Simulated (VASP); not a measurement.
Write the native input for VASP 6.6.1 that does the following.

* Task: single point
* Functional: PBE0
* Potentials or basis: VASP PAW PBE potentials, release 64 (Ag, Br)
* Cutoff: 400 eV
* k mesh: 4 × 4 × 4
* Occupations: gaussian, width 0.01 eV
* Spin: no spin polarisation
* Dipole correction: no
* Grid for exact exchange (PRECFOCK): Normal
* Further INCAR settings: ALGO = Normal; EDIFF = 1e-06; NBANDS = 26
* Share of exact exchange: 0.25

The system is AgBr.

```
CELL_PARAMETERS angstrom
4.09212 0.00000 0.04146
0.00000 4.09190 0.00000
-0.05767 0.00000 5.78353
ATOMIC_POSITIONS crystal
Ag 0.74997 0.75000 0.74998
Ag 0.25003 0.25000 0.25002
Br 0.24998 0.25000 0.75000
Br 0.75002 0.75000 0.25000
```

These files were run (other wordings do the same):

POSCAR

```
AgBr
1.0
    4.0921162106      0.0000000000      0.0414619171
    0.0000000000      4.0919047452      0.0000000000
   -0.0576709922      0.0000000000      5.7835259946
Ag Br
2 2
Direct
    0.7499714259      0.7500000000      0.7499778862
    0.2500285741      0.2500000000      0.2500221138
    0.2499845032      0.2500000000      0.7500035515
    0.7500154968      0.7500000000      0.2499964485
```

INCAR.step1

```
SYSTEM = AgBr
ALGO = Normal ; EDIFF = 1E-5
ENCUT = 400 ; GGA = PE
GGA_COMPAT = .False. ; ISIF = 2
ISMEAR = 0 ; KPAR = 4
LASPH = .True. ; LCHARG = .False.
LREAL = .False. ; LWAVE = .True.
NBANDS = 26 ; NELM = 120
PREC = Accurate ; SIGMA = 0.01
```

INCAR.step2

```
SYSTEM = AgBr
AEXX = 0.25 ; ALGO = Normal
EDIFF = 1E-6 ; ENCUT = 400
GGA = PE ; GGA_COMPAT = .False.
ISIF = 2 ; ISMEAR = 0
ISTART = 1 ; KPAR = 4
LASPH = .True. ; LCHARG = .False.
LHFCALC = .True. ; LREAL = .False.
LWAVE = .False. ; NBANDS = 26
NELM = 120 ; PREC = Accurate
PRECFOCK = Normal ; SIGMA = 0.01
```

KPOINTS

```
k-points
0
Gamma
  4 4 4
  0 0 0
```

Potentials or basis: VASP PAW PBE potentials, release 64 (Ag, Br).

Run with:

```sh
$ cat potpaw_PBE.64/Ag/POTCAR potpaw_PBE.64/Br/POTCAR > POTCAR
$ cp INCAR.step1 INCAR
$ mpirun -np 4 vasp_std > vasp.out
$ cp INCAR.step2 INCAR
$ mpirun -np 4 vasp_std > vasp.out
```

It gave:

```
Pressure               : 0.5 GPa
Band gap on the k mesh : 2.69 eV
```

Caveat: the PAW data sets were made with another functional, which shifts forces and pressure a little.

Run time: 70 min on 4 MPI ranks on AMD EPYC 7571, with other jobs on the host, peak memory 0.21 GiB a rank.
